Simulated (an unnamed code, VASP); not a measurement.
AlRu in VASP and in the unnamed code

```
CELL_PARAMETERS angstrom
2.99160 0.05983 0.00000
0.05983 2.99160 0.00000
0.00000 0.00000 2.99160
ATOMIC_POSITIONS crystal
Al 0.00000 0.00000 0.00000
Ru 0.50000 0.50000 0.50000
```

Change from the starting cell: xy shear strain of +4 %.

Alike in both runs: task single point; functional PBE; k mesh 14 × 14 × 14; occupations fermi-dirac, width 0.08 eV; no spin polarisation.

|  | VASP | unnamed code |
| --- | --- | --- |
| version | VASP 6.6.1 | unnamed code |
| potentials or method | VASP PAW PBE potentials, release 64 (Al, Ru_pv), cutoff 520 eV | all-electron LAPW, scalar-relativistic |

```csv
,VASP,unnamed code,unnamed code less VASP
pressure (GPa),3.0,3.0,-0.02
"traceless stress, the component that is largest in VASP (GPa)",-5.19,-5.19,+0.001
```

The unnamed code ran all-electron here, and VASP with PAW potentials.
